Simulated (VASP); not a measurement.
# SiC2F (P4/mmm) in VASP: single point with PBE

Aim: the single point of SiC2F with PBE.

Everything below comes from runs of VASP 6.6.1. Logs are shortened: lines on timing, memory, paths and dates and some standing lists are left out, and cuts for length are marked.

**1. The cell of the first run**

Symmetry: P4/mmm, No. 123, tetragonal system. Conventional cell: a = 3.509 Å, b = 3.509 Å, c = 3.943 Å, α = 90.00°, β = 90.00°, γ = 90.00°. Si (site symmetry 4/mmm) has 2 F at 1.97 Å and 8 C at 2.56 Å within 2.6 Å. C (site symmetry 4mm) has 1 C at 1.27 Å within 1.7 Å. Within 2.6 Å of F (site symmetry 4/mmm) lie 2 Si at 1.97 Å.

The cell was generated, and may not be a known phase.

**2. Single point, PBE, collinear spin**

File INCAR:

```
PREC = Accurate
ENCUT = 600
EDIFF = 1E-6
ISMEAR = 0
SIGMA = 0.1
LREAL = False
LASPH = True
NELM = 200
ALGO = Normal
ISIF = 2
LWAVE = False
LCHARG = False
ISPIN = 2
MAGMOM = 0 1 1 1
LORBIT = 11
GGA = PE
NBANDS = 22
GGA_COMPAT = False
```

File KPOINTS:

```
Automatic mesh
0
Gamma
  6 6 4
```

File POSCAR:

```
SiC2F
1.0
    3.5086909325      0.0000000000      0.0000000000
    0.0000000000      3.5086909325      0.0000000000
    0.0000000000      0.0000000000      3.9428956756
Si C F
1 2 1
Direct
    0.5000000000      0.5000000000      0.0000000000
    0.0000000000      0.0000000000      0.8384691140
    0.0000000000      0.0000000000      0.1615308860
    0.5000000000      0.5000000000      0.5000000000
```

Potentials or basis: VASP PAW PBE potentials, release 64 (Si, C, F).

Started as:

```sh
$ cat potpaw_PBE.64/Si/POTCAR potpaw_PBE.64/C/POTCAR potpaw_PBE.64/F/POTCAR > POTCAR
$ mpirun -np 1 vasp_std > vasp.out
```

OUTCAR:

```text
PREC = Accurate
   ENCUT = 600
   EDIFF = 1E-6
   ISMEAR = 0
   LREAL = False
   LASPH = True
   NELM = 200
   ISIF = 2
   ISPIN = 2
   LORBIT = 11
   GGA = PE

 ion  position               nearest neighbor table
   1  0.500  0.500  0.000-   4 1.97   4 1.97   2 2.56   3 2.56   2 2.56   3 2.56   2 2.56   3 2.56
                             2 2.56   3 2.56
   2  0.000  0.000  0.838-   3 1.27   1 2.56   1 2.56   1 2.56   1 2.56
   3  0.000  0.000  0.162-   2 1.27   1 2.56   1 2.56   1 2.56   1 2.56
   4  0.500  0.500  0.500-   1 1.97   1 1.97

  LATTYP: Found a simple tetragonal cell.
 ALAT       =     3.5086909325
 C/A-ratio  =     1.1237512085

  Lattice vectors:

 A1 = (   3.5086909325,   0.0000000000,   0.0000000000)
 A2 = (   0.0000000000,   3.5086909325,   0.0000000000)
 A3 = (   0.0000000000,   0.0000000000,   3.9428956756)

Analysis of symmetry for initial positions (statically):
=====================================================================
 Subroutine PRICEL returns:
 Original cell was already a primitive cell.

 Routine SETGRP: Setting up the symmetry group for a
 simple tetragonal supercell.

 Subroutine GETGRP returns: Found 16 space group operations
 (whereof 16 operations were pure point group operations)
 out of a pool of 16 trial point group operations.

The static configuration has the point symmetry D_4h.

Analysis of symmetry for dynamics (positions and initial velocities):
=====================================================================
 Subroutine PRICEL returns:
 Original cell was already a primitive cell.

 Routine SETGRP: Setting up the symmetry group for a
 simple tetragonal supercell.

 Subroutine GETGRP returns: Found 16 space group operations
 (whereof 16 operations were pure point group operations)
 out of a pool of 16 trial point group operations.

The dynamic configuration has the point symmetry D_4h.

Analysis of structural, dynamic, and magnetic symmetry:
=====================================================================
 Subroutine PRICEL returns:
 Original cell was already a primitive cell.

 Routine SETGRP: Setting up the symmetry group for a
 simple tetragonal supercell.

 Subroutine GETGRP returns: Found 16 space group operations
 (whereof 16 operations were pure point group operations)
 out of a pool of 16 trial point group operations.

The overall configuration has the point symmetry D_4h.

[... 128 lines left out ...]
   LHFCALC =     F    Hartree Fock is set to
   AEXX    =    0.0000 exact exchange contribution
   IVDW    =     0    specifies the selected vdW correction
   LEPSILON=     F    determine dielectric tensor
   LRPA    =     F    only Hartree local field effects (RPA)
 spin polarized calculation
 Gauss-broadening in eV      SIGMA  =   0.10
  energy-cutoff  :      600.00
  volume of cell :       48.54
 maximum number of plane-waves:      1648
   NGX = 15   NGY = 15   NGZ = 15

 number of electron      19.0000005 magnetization       0.0000405

 number of electron      19.0000005 magnetization      -0.0000364

 Free energy of the ion-electron system (eV)
  ---------------------------------------------------
  ext. energy  EPLUGINS =         0.00000000
  ---------------------------------------------------
  free energy    TOTEN  =       -21.91795644 eV

  energy without entropy =      -21.91250783  energy(sigma->0) =      -21.91523214

 E-fermi :   3.9025     XC(G=0): -10.0950

 val. band max:        3.7992795523   @ k =   0.1667   0.0000   0.2500
 cond. band min:       3.9808072953   @ k =   0.3333   0.1667   0.2500
 fundamental gap:      0.1815277430
 Fermi energy:         3.9025134360

 spin component 1

 k-point     1 :       0.0000    0.0000    0.0000
  band No.  band energies     occupation
      1     -20.2592      1.00000
      2     -11.3245      1.00000
      3      -4.3185      1.00000
      4      -1.5871      1.00000
      5      -1.5871      1.00000
      6      -1.0437      1.00000
[... 565 lines left out ...]
     20      18.4177      0.00000
     21      20.8079      0.00000

 [... further k-points ...]

 spin component 2

 k-point     1 :       0.0000    0.0000    0.0000
  band No.  band energies     occupation
      1     -20.2593      1.00000
      2     -11.3245      1.00000
      3      -4.3185      1.00000
      4      -1.5871      1.00000
      5      -1.5871      1.00000
      6      -1.0438      1.00000
[... 565 lines left out ...]
     20      18.4177      0.00000
     21      20.8078      0.00000

 [... further k-points ...]

 [bands above 21 left out]

------------------------ aborting loop because EDIFF is reached ----------------------------------------

  FORCE on cell =-STRESS in cart. coord.  units (eV):
  Direction    XX          YY          ZZ          XY          YZ          ZX
  --------------------------------------------------------------------------------------
  -------------------------------------------------------------------------------------
  Total       -0.0071276     -0.0071276      0.1024313      0.0000000      0.0000000      0.0000000
  in kB       -0.2352590     -0.2352590      3.3809406      0.0000000      0.0000000      0.0000000
  external PRESSURE =       0.9701409 kB  Pullay stress =       0.0000000 kB

 VOLUME and BASIS-vectors are now :
 -----------------------------------------------------------------------------
  energy-cutoff  :      600.00
  volume of cell :       48.54
      direct lattice vectors                 reciprocal lattice vectors
     3.508690932  0.000000000  0.000000000     0.285006579  0.000000000  0.000000000
     0.000000000  3.508690932  0.000000000     0.000000000  0.285006579  0.000000000
     0.000000000  0.000000000  3.942895676     0.000000000  0.000000000  0.253620710

 POSITION                                       TOTAL-FORCE (eV/Angst)
 -----------------------------------------------------------------------------------
      1.75435      1.75435      0.00000         0.000000     -0.000000      0.000000
      0.00000      0.00000      3.30600        -0.000000      0.000000     -0.103979
      0.00000      0.00000      0.63690         0.000000      0.000000      0.103979
      1.75435      1.75435      1.97145         0.000000     -0.000000      0.000000
 -----------------------------------------------------------------------------------
    total drift:                                0.000000      0.000000      0.000000

  FREE ENERGIE OF THE ION-ELECTRON SYSTEM (eV)
  ---------------------------------------------------
  free  energy   TOTEN  =       -21.9179564397 eV

  energy  without entropy=      -21.9125078336  energy(sigma->0) =      -21.91523214

 total charge

# of ion       s       p       d       tot
------------------------------------------
    1        0.892   0.457   0.000   1.349
    2        0.979   1.462   0.000   2.440
    3        0.979   1.462   0.000   2.440
    4        1.744   4.328   0.000   6.072
--------------------------------------------------
tot          4.593   7.709   0.000  12.302

 magnetization (x)

# of ion       s       p       d       tot
------------------------------------------
    1       -0.000  -0.000   0.000  -0.000
    2        0.000   0.000   0.000   0.000
    3        0.000   0.000   0.000   0.000
    4        0.000  -0.000   0.000  -0.000
--------------------------------------------------
tot         -0.000  -0.000   0.000  -0.000
```

OSZICAR:

```text
N       E                     dE             d eps       ncg     rms          rms(c)
DAV:   1     0.559260294404E+02    0.55926E+02   -0.93516E+03  2640   0.859E+02
DAV:   2    -0.206582995257E+02   -0.76584E+02   -0.72606E+02  3370   0.178E+02
DAV:   3    -0.238858020457E+02   -0.32275E+01   -0.31974E+01  3314   0.307E+01
DAV:   4    -0.239052031812E+02   -0.19401E-01   -0.19398E-01  3028   0.286E+00
DAV:   5    -0.239053396009E+02   -0.13642E-03   -0.13642E-03  3434   0.235E-01    0.126E+01
DAV:   6    -0.219572454649E+02    0.19481E+01   -0.45697E+00  3118   0.119E+01    0.423E+00
DAV:   7    -0.219287768609E+02    0.28469E-01   -0.75201E-01  3048   0.461E+00    0.218E+00
DAV:   8    -0.219184178126E+02    0.10359E-01   -0.41644E-02  3100   0.118E+00    0.112E+00
DAV:   9    -0.219174656621E+02    0.95215E-03   -0.10651E-02  3066   0.681E-01    0.358E-01
DAV:  10    -0.219178448404E+02   -0.37918E-03   -0.14077E-03  3232   0.219E-01    0.121E-01
DAV:  11    -0.219179096285E+02   -0.64788E-04   -0.21502E-04  3058   0.778E-02    0.457E-02
DAV:  12    -0.219179419446E+02   -0.32316E-04   -0.40625E-05  2988   0.386E-02    0.211E-02
DAV:  13    -0.219179545400E+02   -0.12595E-04   -0.96923E-06  2936   0.198E-02    0.831E-03
DAV:  14    -0.219179562091E+02   -0.16691E-05   -0.21584E-06  3034   0.924E-03    0.278E-03
DAV:  15    -0.219179564397E+02   -0.23060E-06   -0.28762E-07  2078   0.322E-03
   1 F= -.21917956E+02 E0= -.21915232E+02  d E =-.544861E-02  mag=    -0.0000
```

Run time: 58 s. Hardware: 1 thread of Intel Xeon (Emerald Rapids), shared host; peak memory 0.21 GiB.

What came out:

```
Free energy                                           : -21.9180 eV
Pressure                                              : 0.1 GPa
Largest force                                         : 0.104 eV/Å
Net moment                                            : 0.00 μB per cell
Valence electrons inside the program's atomic spheres : Si 1.35; C 2.44; F 6.07
```

Forces on the atoms (eV/Å):
```
Si   0.000  0.000  0.000
C    0.000  0.000 -0.104
C    0.000  0.000  0.104
F    0.000  0.000  0.000
```

Caveat: the k points lie up to 0.40 Å⁻¹ apart.
